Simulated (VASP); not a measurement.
Runs of VASP 6.6.1 on TiAl. The structure is that of space group R-3m (No. 166), or close to it. The cells are those of the table. 

```tsv
cell	further INCAR settings	gap on the mesh (eV)	pressure (GPa)
a = 3.203 Å, angles 82.7°, 2 atoms	ALGO = Fast; EDIFF = 1e-06; NBANDS = 14	none	1.0
a = 3.183 Å, angles 92.7°, 2 atoms	ALGO = Fast; EDIFF = 1e-07; NBANDS = 14	none	-1.6
a = 3.401 Å, angles 67.3°, 2 atoms	ALGO = Fast; EDIFF = 1e-06; NBANDS = 14	none	(b)
a = 3.183 Å, angles 87.0°, 2 atoms	ALGO = Fast; EDIFF = 1e-06; NBANDS = 14	none	-1.7
a = 3.197 Å, angles 95.9°, 2 atoms	ALGO = Fast; EDIFF = 1e-06; NBANDS = 14	none	(a)
```

Alike in all rows: task single point; level PBEsol; potentials or basis VASP PAW PBE potentials, release 64 (Ti_sv, Al); no spin polarisation; k mesh 16 × 16 × 16; cutoff (eV) 520; smearing gaussian 0.15 eV.

Question: Fill in the values left out.

Answer: (a) 0.6; (b) 9.9.

Caveats: the PAW data sets were made with another functional, which shifts forces and pressure a little; the cell stands under pressure (at least some runs).

A gap of «none» marks levels without a gap at the run's occupations.

Cost: 5 timed runs behind this (PBEsol single point; inputs of 2 atoms) took 74 s to 2.4 min of wall time each (median 86 s), on one MPI rank of Intel Xeon 6975P-C (Granite Rapids). Launch command: `mpirun -np 1 vasp_std > vasp.out`. The hosts were shared with other jobs.
